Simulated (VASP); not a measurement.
# H10SO4 in VASP: notebook

H10SO4 is run at these levels: PBE+D3(BJ); tasks: single point.

Program: VASP 6.6.1. These are calculated values, not measurements. Logs are shortened: lines on timing, memory, paths and dates and some standing lists are left out, and cuts for length are marked.

### 1 The cell of the first run

The cell holds a disordered packing, 15 atoms: a = 6.162 Å, b = 6.162 Å, c = 6.162 Å, α = 90.00°, β = 90.00°, γ = 90.00°.

### 2 Single point, PBE+D3(BJ)

File INCAR:

```
ALGO = Normal
EDIFF = 1E-6
ENCUT = 520
GGA = PE
GGA_COMPAT = False
ISIF = 2
ISMEAR = -1
IVDW = 12
LASPH = True
LCHARG = False
LREAL = False
LWAVE = False
NBANDS = 33
NELM = 120
PREC = Accurate
SIGMA = 0.05
```

File KPOINTS:

```
k-points
0
Gamma
  1 1 1
```

File POSCAR:

```
H10SO4
1.0
    6.1622400000      0.0000000000      0.0000000000
    0.0000000000      6.1622400000      0.0000000000
    0.0000000000      0.0000000000      6.1622400000
O H S
4 10 1
Direct
    0.8307531028      0.1608668276      0.5033883783
    0.6908039934      0.8524822143      0.7753349431
    0.6172917640      0.2186704835      1.0194507192
    0.4555973153      0.4203179363      0.4209508231
    0.8171379239      0.0313360077      0.5908078880
    0.6870066729      0.2393772394      0.4948525212
    0.6341038324      0.9599106818      0.8778625954
    0.5851281352      0.7487374721      0.7273653736
    0.7484940541      0.2155060497      1.1133613751
    0.6236530872      0.3363062782      0.9245339357
    0.3540757906      0.4253161188      0.5527048606
    0.3879920289      0.4275717921      0.2797521680
   -0.0220212131      0.6516786104      0.8584865244
    0.0198791349      0.3570617178      0.6944228073
    0.1114854339      0.4720199148      0.8674767617
```

Potentials or basis: VASP PAW PBE potentials, release 64 (O, H, S).

Started as:

```
$ cat potpaw_PBE.64/O/POTCAR potpaw_PBE.64/H/POTCAR potpaw_PBE.64/S/POTCAR > POTCAR
$ mpirun -np 1 vasp_gam > vasp.out
```

OUTCAR:

```text
EDIFF = 1E-6
   ENCUT = 520
   GGA = PE
   ISIF = 2
   ISMEAR = -1
   IVDW = 12
   LASPH = True
   LREAL = False
   NELM = 120
   PREC = Accurate
 IVDW          = 12

 ion  position               nearest neighbor table
   1  0.831  0.161  0.503-   5 0.97   6 1.01
   2  0.691  0.852  0.775-   8 0.96   7 0.98
   3  0.617  0.219  0.019-  10 0.93   9 0.99
   4  0.456  0.420  0.421-  12 0.97  11 1.03
   5  0.817  0.031  0.591-   1 0.97
   6  0.687  0.239  0.495-   1 1.01
   7  0.634  0.960  0.878-   2 0.98
   8  0.585  0.749  0.727-   2 0.96
   9  0.748  0.216  0.113-   3 0.99
  10  0.624  0.336  0.925-   3 0.93
  11  0.354  0.425  0.553-   4 1.03
  12  0.388  0.428  0.280-   4 0.97
  13  0.978  0.652  0.858-  15 1.38
  14  0.020  0.357  0.694-  15 1.40
  15  0.111  0.472  0.867-  13 1.38  14 1.40

  LATTYP: Found a simple cubic cell.
 ALAT       =     6.1622400000

  Lattice vectors:

 A1 = (   6.1622400000,   0.0000000000,   0.0000000000)
 A2 = (   0.0000000000,   6.1622400000,   0.0000000000)
 A3 = (   0.0000000000,   0.0000000000,   6.1622400000)

Analysis of symmetry for initial positions (statically):
=====================================================================
 Subroutine PRICEL returns:
 Original cell was already a primitive cell.

 Routine SETGRP: Setting up the symmetry group for a
 simple cubic supercell.

 Subroutine GETGRP returns: Found  1 space group operations
 (whereof  1 operations were pure point group operations)
 out of a pool of 48 trial point group operations.

The static configuration has the point symmetry C_1 .

Analysis of symmetry for dynamics (positions and initial velocities):
=====================================================================
 Subroutine PRICEL returns:
 Original cell was already a primitive cell.

 Routine SETGRP: Setting up the symmetry group for a
 simple cubic supercell.

 Subroutine GETGRP returns: Found  1 space group operations
 (whereof  1 operations were pure point group operations)
 out of a pool of 48 trial point group operations.

The dynamic configuration has the point symmetry C_1 .

 Subroutine INISYM returns: Found  1 space group operations
 (whereof  1 operations are pure point group operations),
 and found     1 'primitive' translations

----------------------------------------------------------------------------------------

                                     Primitive cell

  volume of cell :     234.0000

  direct lattice vectors                    reciprocal lattice vectors
     6.162240000  0.000000000  0.000000000     0.162278652  0.000000000  0.000000000
     0.000000000  6.162240000  0.000000000     0.000000000  0.162278652  0.000000000
     0.000000000  0.000000000  6.162240000     0.000000000  0.000000000  0.162278652

  length of vectors
     6.162240000  6.162240000  6.162240000     0.162278652  0.162278652  0.162278652

  position of ions in fractional coordinates (direct lattice)
     0.830753103  0.160866828  0.503388378
     0.690803993  0.852482214  0.775334943
     0.617291764  0.218670483  0.019450719
     0.455597315  0.420317936  0.420950823
     0.817137924  0.031336008  0.590807888
     0.687006673  0.239377239  0.494852521
     0.634103832  0.959910682  0.877862595
     0.585128135  0.748737472  0.727365374
     0.748494054  0.215506050  0.113361375
     0.623653087  0.336306278  0.924533936
     0.354075791  0.425316119  0.552704861
     0.387992029  0.427571792  0.279752168
     0.977978787  0.651678610  0.858486524
     0.019879135  0.357061718  0.694422807
     0.111485434  0.472019915  0.867476762

  ion indices of the primitive-cell ions
   primitive index   ion index
                 1           1
                 2           2
                 3           3
                 4           4
                 5           5
                 6           6
                 7           7
                 8           8
                 9           9
                10          10
                11          11
                12          12
                13          13
                14          14
                15          15

----------------------------------------------------------------------------------------

 KPOINTS: k-points

Automatic generation of k-mesh.
 Grid dimensions read from file:
 generate k-points for:    1    1    1

 Generating k-lattice:

  Cartesian coordinates                     Fractional coordinates (reciprocal lattice)
     0.162278652  0.000000000  0.000000000     1.000000000  0.000000000  0.000000000
     0.000000000  0.162278652  0.000000000     0.000000000  1.000000000  0.000000000
     0.000000000  0.000000000  0.162278652     0.000000000  0.000000000  1.000000000

  Length of vectors
     0.162278652  0.162278652  0.162278652

  Shift w.r.t. Gamma in fractional coordinates (k-lattice)
     0.000000000  0.000000000  0.000000000

 Subroutine IBZKPT returns following result:
 ===========================================

 Found      1 irreducible k-points:

 Following reciprocal coordinates:
            Coordinates               Weight
  0.000000  0.000000  0.000000      1.000000
   k-points           NKPTS =      1   k-points in BZ     NKDIM =      1   number of bands    NBANDS=     33
   number of dos      NEDOS =    301   number of ions     NIONS =     15
   total plane-waves  NPLWV = 110592
   dimension x,y,z NGX =    48 NGY =   48 NGZ =   48
   dimension x,y,z NGXF=    96 NGYF=   96 NGZF=   96
   ions per type =               4  10   1
   NGX,Y,Z   is equivalent  to a cutoff of  12.95, 12.95, 12.95 a.u.
   NGXF,Y,Z  is equivalent  to a cutoff of  25.90, 25.90, 25.90 a.u.
 SYSTEM =  unknown system
   PREC   = accura    normal or accurate (medium, high low for compatibility)
   ISTART =      0    job   : 0-new  1-cont  2-samecut
   ICHARG =      2    charge: 1-file 2-atom 10-const
   ISPIN  =      1    spin polarized calculation?
   LNONCOLLINEAR =      F non collinear calculations
   LSORBIT =      F    spin-orbit coupling
   LASPH  =      T    aspherical Exc in radial PAW
   ENCUT  =  520.0 eV  38.22 Ry    6.18 a.u.  11.46 11.46 11.46*2*pi/ulx,y,z
   NELM   =    120;   NELMIN=  2; NELMDL= -5     # of ELM steps
   EDIFF  = 0.1E-05   stopping-criterion for ELM
   LREAL  =      F    real-space projection
   EDIFFG = 0.1E-04   stopping-criterion for IOM
   NSW    =      0    number of steps for IOM
   IBRION =     -1    ionic relax: 0-MD 1-quasi-New 2-CG
   NFREE  =      0    steps in history (QN), initial steepest desc. (CG)
   ISIF   =      2    stress and relaxation
   ISYM   =      2    0-nonsym 1-usesym 2-fastsym
   POTIM  = 0.5000    time-step for ionic-motion
   TEBEG  =    0.0;   TEEND  =   0.0 temperature during run
   PSTRESS=    0.0 pullay stress
   NELECT =      40.0000    total number of electrons
   NUPDOWN=      -1.0000    fix difference up-down
   EMIN   =  10.00;   EMAX   =-10.00  energy-range for DOS
   EFERMI =   0.00;   METHOD = LEGACY
   ISMEAR =    -1;   SIGMA  =   0.05  broadening in eV -4-tet -1-fermi 0-gaus
   EFERMI_NEDOS =   21; number of points for ismear=-14 and -15
   IALGO  =     38    algorithm
   IMIX   =      4    mixing-type and parameters
     AMIX     =   0.40;   BMIX     =  1.00
     AMIX_MAG =   1.60;   BMIX_MAG =  1.00
  volume/ion in A,a.u.               =      15.60       105.27
  Fermi-wavevector in a.u.,A,eV,Ry     =   0.908565  1.716940 11.231489  0.825491
  Thomas-Fermi vector in A             =   2.032507
   LORBIT       =      0    0 simple, 1 ext, 2 COOP (PROOUT), +10 PAW based schemes
   GGA     = PE    functional components
   LHFCALC =     F    Hartree Fock is set to
   AEXX    =    0.0000 exact exchange contribution
   IVDW    =    12    specifies the selected vdW correction
   LEPSILON=     F    determine dielectric tensor
   LRPA    =     F    only Hartree local field effects (RPA)
 non-spin polarized calculation
  energy-cutoff  :      520.00
  volume of cell :      234.00
 maximum number of plane-waves:      3178
 NGX is ok and might be reduce to    48
   NGX = 23   NGY = 23   NGZ = 23

 number of electron      39.9999996 magnetization

 Free energy of the ion-electron system (eV)
  ---------------------------------------------------
  ext. energy  EPLUGINS =         0.00000000
  ---------------------------------------------------
  free energy    TOTEN  =       -69.10563573 eV

  energy without entropy =      -69.10563573  energy(sigma->0) =      -69.10563573

 E-fermi :  -2.5428     XC(G=0):  -5.5875

 val. band max:       -3.8378383210   @ k =   0.0000   0.0000   0.0000
 cond. band min:       0.2686153035   @ k =   0.0000   0.0000   0.0000
 fundamental gap:      4.1064536245
 Fermi energy:        -2.5427834549

 k-point     1 :       0.0000    0.0000    0.0000
  band No.  band energies     occupation
      1     -23.3214      2.00000
      2     -22.8737      2.00000
      3     -22.5055      2.00000
      4     -21.7604      2.00000
      5     -15.6792      2.00000
      6     -11.4085      2.00000
      7     -11.1843      2.00000
      8     -11.0165      2.00000
      9     -10.0994      2.00000
     10      -8.4153      2.00000
     11      -7.3861      2.00000
     12      -6.8886      2.00000
     13      -6.5958      2.00000
     14      -6.3939      2.00000
     15      -5.7985      2.00000
     16      -5.2157      2.00000
     17      -4.8365      2.00000
     18      -4.7341      2.00000
     19      -4.1683      2.00000
     20      -3.8378      2.00000
     21       0.2686      0.00000
     22       2.2649      0.00000
     23       2.8093      0.00000
     24       3.7341      0.00000
     25       4.0127      0.00000
     26       4.3570      0.00000
     27       4.7118      0.00000
     28       5.0102      0.00000
     29       5.1200      0.00000
     30       5.2654      0.00000
     31       6.5802      0.00000
     32       6.6759      0.00000
 [bands above 32 left out]

------------------------ aborting loop because EDIFF is reached ----------------------------------------

 Edisp (eV)   -0.45370

 E8    (eV) :    -0.1051

  FORCE on cell =-STRESS in cart. coord.  units (eV):
  Direction    XX          YY          ZZ          XY          YZ          ZX
  --------------------------------------------------------------------------------------
  -------------------------------------------------------------------------------------
  Total      -1.77931     0.36992    -1.82955     1.57321    -2.03424    -0.50804
  in kB     -12.18280     2.53284   -12.52674    10.77161   -13.92828    -3.47853
  external pressure =       -7.39 kB  Pullay stress =        0.00 kB

 VOLUME and BASIS-vectors are now :
 -----------------------------------------------------------------------------
  energy-cutoff  :      520.00
  volume of cell :      234.00
      direct lattice vectors                 reciprocal lattice vectors
     6.162240000  0.000000000  0.000000000     0.162278652  0.000000000  0.000000000
     0.000000000  6.162240000  0.000000000     0.000000000  0.162278652  0.000000000
     0.000000000  0.000000000  6.162240000     0.000000000  0.000000000  0.162278652

 POSITION                                       TOTAL-FORCE (eV/Angst)
 -----------------------------------------------------------------------------------
      5.11930      0.99130      3.10200        -0.029236      1.735720     -0.873322
      4.25690      5.25320      4.77780         1.128139     -0.329025     -0.003001
      3.80390      1.34750      0.11986         0.108937     -2.198258      1.917530
      2.80750      2.59010      2.59400         0.123146      0.058044      2.339351
      5.03540      0.19310      3.64070        -0.663789     -0.558199      0.387138
      4.23350      1.47510      3.04940         0.788510     -0.719527      0.015265
      3.90750      5.91520      5.40960        -0.440411      0.208946      0.179960
      3.60570      4.61390      4.48220        -0.663639     -0.091520     -0.059838
      4.61240      1.32800      0.69856        -0.638287      0.334043     -0.524759
      3.84310      2.07240      5.69720         0.522515      1.735100     -1.242024
      2.18190      2.62090      3.40590         0.457175      0.166241     -2.072497
      2.39090      2.63480      1.72390        -0.637822     -0.174995      0.120859
      6.02654      4.01580      5.29020         0.212964     -0.520620     -0.305907
      0.12250      2.20030      4.27920        -0.173200      0.336347      0.420643
      0.68700      2.90870      5.34560        -0.095002      0.017703     -0.299399
 -----------------------------------------------------------------------------------
    total drift:                                0.000725     -0.000145     -0.000556

  FREE ENERGIE OF THE ION-ELECTRON SYSTEM (eV)
  ---------------------------------------------------
  free  energy   TOTEN  =       -69.5593325589 eV

  energy  without entropy=      -69.5593325589  energy(sigma->0) =      -69.55933256
```

Run time: 20 s. Hardware: 1 thread of Intel Xeon 8259CL, shared host; peak memory 0.31 GiB.

Results:

```
Free energy                : -69.5593 eV
Pressure                   : -0.7 GPa
Largest force              : 2.919 eV/Å
Dispersion energy per atom : -0.030 eV
```

Forces in eV/Å, atoms in the order of the input:
```
O   -0.029  1.736 -0.873
O    1.128 -0.329 -0.003
O    0.109 -2.198  1.918
O    0.123  0.058  2.339
H   -0.664 -0.558  0.387
H    0.789 -0.720  0.015
H   -0.440  0.209  0.180
H   -0.664 -0.092 -0.060
H   -0.638  0.334 -0.525
H    0.523  1.735 -1.242
H    0.457  0.166 -2.072
H   -0.638 -0.175  0.121
H    0.213 -0.521 -0.306
H   -0.173  0.336  0.421
S   -0.095  0.018 -0.299
```

Caveat: the k points lie up to 1.02 Å⁻¹ apart, too coarse for converged energies, forces and pressures.

[end of part 1 of 3]
